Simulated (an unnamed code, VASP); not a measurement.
# TaN: VASP beside the unnamed code

Contents of POSCAR:

```
TaN
1.0
    0.0000000000      2.1790013100      2.1790013100
    2.1790013100      0.0000000000      2.1790013100
    2.1790013100      2.1790013100      0.0000000000
Ta N
1 1
Direct
    0.5000000000      0.5000000000      0.5000000000
    0.0000000000      0.0000000000      0.0000000000
```

Contents of INCAR.step1:

```
SYSTEM = TaN
ALGO     = Normal         ! electronic algorithm
EDIFF    = 1E-5           ! SCF threshold, eV
ENCUT    = 520            ! plane-wave cutoff, eV
GGA      = PE             ! functional
ISIF     = 2              ! what is computed and relaxed
ISMEAR   = -1             ! smearing method
LASPH    = .True.         ! aspherical terms in the spheres
LCHARG   = .False.        ! write CHGCAR
LREAL    = .False.        ! projectors in reciprocal space
LWAVE    = .True.         ! write WAVECAR
NBANDS   = 15             ! bands
NELM     = 80             ! most SCF steps
PREC     = Accurate       ! precision mode
SIGMA    = 0.05           ! smearing width, eV
```

The input INCAR.step2:

```
SYSTEM = TaN
AEXX     = 0.15           ! exact-exchange fraction
ALGO     = Normal         ! electronic algorithm
EDIFF    = 1E-6           ! SCF threshold, eV
ENCUT    = 520            ! plane-wave cutoff, eV
GGA      = PE             ! functional
ISIF     = 2              ! what is computed and relaxed
ISMEAR   = -1             ! smearing method
ISTART   = 1            
LASPH    = .True.         ! aspherical terms in the spheres
LCHARG   = .False.        ! write CHGCAR
LHFCALC  = .True.         ! exact exchange
LREAL    = .False.        ! projectors in reciprocal space
LWAVE    = .False.        ! write WAVECAR
NBANDS   = 15             ! bands
NELM     = 80             ! most SCF steps
PREC     = Accurate       ! precision mode
PRECFOCK = Normal       
SIGMA    = 0.05           ! smearing width, eV
```

File KPOINTS:

```
k-points
0
Gamma
  6 6 6
  0 0 0
```

File input.yaml:

```yaml
crystal:
  lattice:
    - [0.0, 2.17900131, 2.17900131]
    - [2.17900131, 0.0, 2.17900131]
    - [2.17900131, 2.17900131, 0.0]
  atoms:
    - { symbol: Ta, position: [0.5, 0.5, 0.5] }
    - { symbol: "N", position: [0.0, 0.0, 0.0] }
hamiltonian:
  xc: { exchange: pbe, correlation: pbe, exx: { coeff: 0.15 } }
  pseudopotentials: { kind: paw }
kpoints:
  mp_grid: { grid: [6, 6, 6] }
scf:
  occupations: { method: fermi_dirac, width: 0.05 }
output:
  forces: true
  stress: true
  eigenvalues: true
```

Alike in both runs: task single point; functional PBE-based global hybrid with a share of 0.15 of exact exchange; k mesh 6 × 6 × 6; occupations fermi-dirac, width 0.05 eV; no spin polarisation.

|  | VASP | unnamed code |
| --- | --- | --- |
| version | VASP 6.6.1 | unnamed code |
| potentials or method | VASP PAW PBE potentials, release 64 (Ta_pv, N) | unnamed-code PAW |
| plane-wave cutoff (eV) | 520 | 420 |
| valence electrons in the cell | 16 | 18 |

The unnamed code gave:

| Item | Value |
| --- | --- |
| gap on the k mesh at the Fermi level (eV) | none |
| pressure (GPa) | 9.9 |

Question: Estimate VASP's values.

Answer: gap on the k mesh at the Fermi level (eV): none; pressure (GPa): 10.0.

VASP's potentials were made for PBE, not for PBE-based global hybrid. A gap of «none» marks a metal or a gap that the smearing closes. VASP's potentials hold 16 valence electrons a cell and the unnamed code's 18, so a difference there can come from the potentials and not from the codes.

The k mesh is coarse, so the values compare programs but aren't converged. Spin-orbit coupling is off throughout.

How long it took:

- unnamed code: 17 s of wall time on 2 threads of an Intel Xeon Platinum 8259CL (Skylake/Cascade Lake), started by `dft run input.yaml --threads 2 --pin off --max-ram 5632MiB --backend cpu --events-out ev --progress --plain --runs-dir out`.

Each run was timed once on a host shared with other jobs, which can slow it. A time includes anything else that the run computed. The unnamed code was a development build.
